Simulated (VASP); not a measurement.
# AlN (I-4m2) in VASP: notebook, part 2 of 2

VASP 6.6.1. Earlier steps stand in the parts before.

## 3. Relaxation of the atoms, LDA (strained cell)

INCAR

```
PREC = Accurate
ENCUT = 520
EDIFF = 1E-7
ISMEAR = 0
SIGMA = 0.02
LREAL = False
LASPH = True
NELM = 120
ALGO = Normal
ISIF = 2
LWAVE = False
LCHARG = False
GGA = CA
IBRION = 2
NSW = 60
EDIFFG = -0.002
GGA_COMPAT = False
NELMIN = 4
```

KPOINTS

```
regular mesh
0
Gamma
  8 8 8
```

POSCAR

```
AlN
1.0
    0.0000000000      2.1533122289      2.2036075173
    2.1533122289      0.0000000000      2.2036075173
    2.1533122289      2.1533122289      0.0000000000
Al N
1 1
Direct
    0.0000000000      0.0000000000      0.0000000000
    0.2500000000      0.2500000000      0.2500000000
```

Potentials or basis: VASP PAW LDA potentials, release 64 (Al, N).

Started as:

```bash
> cat potpaw_LDA.64/Al/POTCAR potpaw_LDA.64/N/POTCAR > POTCAR
> mpirun -np 1 vasp_std > vasp.out
```

OUTCAR:

```text
PREC = Accurate
   ENCUT = 520
   EDIFF = 1E-7
   ISMEAR = 0
   LREAL = False
   LASPH = True
   NELM = 120
   ISIF = 2
   GGA = CA
   IBRION = 2
   NSW = 60
   EDIFFG = -0.002
   NELMIN = 4

 ion  position               nearest neighbor table
   1  0.000  0.000  0.000-   2 1.88   2 1.88   2 1.88   2 1.88
   2  0.250  0.250  0.250-   1 1.88   1 1.88   1 1.88   1 1.88

  LATTYP: Found a body centered tetragonal cell.
 ALAT       =     3.0452433581
 C/A-ratio  =     1.4472455946

  Lattice vectors:

 A1 = (  -2.1533122289,   0.0000000000,   2.2036075173)
 A2 = (   2.1533122289,   0.0000000000,   2.2036075173)
 A3 = (   0.0000000000,   2.1533122289,  -2.2036075173)

Analysis of symmetry for initial positions (statically):
=====================================================================
 Subroutine PRICEL returns:
 Original cell was already a primitive cell.

 Routine SETGRP: Setting up the symmetry group for a
 body centered tetragonal supercell.

 Subroutine GETGRP returns: Found  8 space group operations
 (whereof  8 operations were pure point group operations)
 out of a pool of 16 trial point group operations.
[... 169 lines left out ...]
 Fermi energy:         6.0412370859

 k-point     1 :       0.0000    0.0000    0.0000
  band No.  band energies     occupation
      1      -9.0429      2.00000
      2       5.8276      2.00000
      3       5.9293      2.00000
      4       5.9293      2.00000
      5      10.3003      0.00000
      6      18.4123      0.00000
      7      18.4123      0.00000
      8      18.4348      0.00000
[... 243 lines left out ...]
 k-point    24 :       0.3750   -0.0000    0.1250
  band No.  band energies     occupation
      1      -7.4075      2.00000
      2       1.3878      2.00000
      3       5.0312      2.00000
      4       5.1514      2.00000
      5      13.0435      0.00000
      6      15.7292      0.00000
      7      17.5098      0.00000
      8      18.2412      0.00000

 [... further k-points ...]

------------------------ aborting loop because EDIFF is reached ----------------------------------------

  FORCE on cell =-STRESS in cart. coord.  units (eV):
  Direction    XX          YY          ZZ          XY          YZ          ZX
  --------------------------------------------------------------------------------------
  -------------------------------------------------------------------------------------
  Total        0.2611135      0.2611135     -0.1623328      0.0000000      0.0000000      0.0000000
  in kB       20.4720639     20.4720639    -12.7273672      0.0000000      0.0000000      0.0000000
  external PRESSURE =       9.4055869 kB  Pullay stress =       0.0000000 kB

 VOLUME and BASIS-vectors are now :
 -----------------------------------------------------------------------------
  energy-cutoff  :      520.00
  volume of cell :       20.44
      direct lattice vectors                 reciprocal lattice vectors
     0.000000000  2.153312229  2.203607517    -0.232200418  0.232200418  0.226900660
     2.153312229  0.000000000  2.203607517     0.232200418 -0.232200418  0.226900660
     2.153312229  2.153312229  0.000000000     0.232200418  0.232200418 -0.226900660

 POSITION                                       TOTAL-FORCE (eV/Angst)
 -----------------------------------------------------------------------------------
      0.00000      0.00000      0.00000         0.000000      0.000000     -0.000000
      1.07666      1.07666      1.10180        -0.000000     -0.000000      0.000000
 -----------------------------------------------------------------------------------
    total drift:                               -0.000000     -0.000000     -0.000000

  FREE ENERGIE OF THE ION-ELECTRON SYSTEM (eV)
  ---------------------------------------------------
  free  energy   TOTEN  =       -16.3719555941 eV

  energy  without entropy=      -16.3719555941  energy(sigma->0) =      -16.37195559

 reached required accuracy - stopping structural energy minimisation
```

OSZICAR:

```text
N       E                     dE             d eps       ncg     rms          rms(c)
DAV:   1     0.597018893760E+01    0.59702E+01   -0.41921E+03  1032   0.828E+02
DAV:   2    -0.185226577349E+02   -0.24493E+02   -0.22549E+02  1184   0.122E+02
DAV:   3    -0.189407858645E+02   -0.41813E+00   -0.41813E+00  1112   0.199E+01
DAV:   4    -0.189419127649E+02   -0.11269E-02   -0.11269E-02  1416   0.105E+00
DAV:   5    -0.189419139923E+02   -0.12274E-05   -0.12274E-05  1152   0.278E-02    0.875E+00
DAV:   6    -0.164499580111E+02    0.24920E+01   -0.14482E+01   944   0.241E+01    0.306E+00
DAV:   7    -0.164006114411E+02    0.49347E-01   -0.72134E-02  1016   0.277E+00    0.192E+00
DAV:   8    -0.163719485396E+02    0.28663E-01   -0.25409E-02  1176   0.185E+00    0.278E-01
DAV:   9    -0.163719282795E+02    0.20260E-04   -0.31589E-04  1320   0.162E-01    0.167E-01
DAV:  10    -0.163719557854E+02   -0.27506E-04   -0.19605E-05  1048   0.394E-02    0.432E-02
DAV:  11    -0.163719555886E+02    0.19682E-06   -0.25760E-06  1176   0.906E-03    0.673E-03
DAV:  12    -0.163719555941E+02   -0.54348E-08   -0.20436E-07   888   0.370E-03
   1 F= -.16371956E+02 E0= -.16371956E+02  d E =-.163720E+02
```

CONTCAR:

```text
AlN
   1.00000000000000
     0.0000000000000000    2.1533122289000000    2.2036075173000000
     2.1533122289000000    0.0000000000000000    2.2036075173000000
     2.1533122289000000    2.1533122289000000    0.0000000000000000
  Al              N
     1     1
Direct
     0.0000000000000000    0.0000000000000000    0.0000000000000000
     0.2500000000000000    0.2500000000000000    0.2500000000000000

  0.00000000E+00  0.00000000E+00  0.00000000E+00
  0.00000000E+00  0.00000000E+00  0.00000000E+00
```

Run time: 13 s. Hardware: 1 thread of Intel Xeon 8481C, shared host; peak memory 0.12 GiB.

Results:

```
Free energy             : -16.3720 eV
Pressure after relaxing : 0.9 GPa
Band gap on the k mesh  : 3.16 eV (least direct gap 4.37 eV)
```

Final structure:
```cif
data_structure
_symmetry_space_group_name_H-M 'P 1'
_symmetry_Int_Tables_number 1
_cell_length_a 3.0810
_cell_length_b 3.0810
_cell_length_c 3.0452
_cell_angle_alpha 60.383
_cell_angle_beta 60.383
_cell_angle_gamma 59.233
_cell_volume 20.44
loop_
_atom_site_label
_atom_site_type_symbol
_atom_site_fract_x
_atom_site_fract_y
_atom_site_fract_z
_atom_site_occupancy
Al1 Al 0.00000 0.00000 0.00000 1
N1 N 0.25000 0.25000 0.25000 1
```

Caveat: the cell differs from its parent crystal (strained cell).
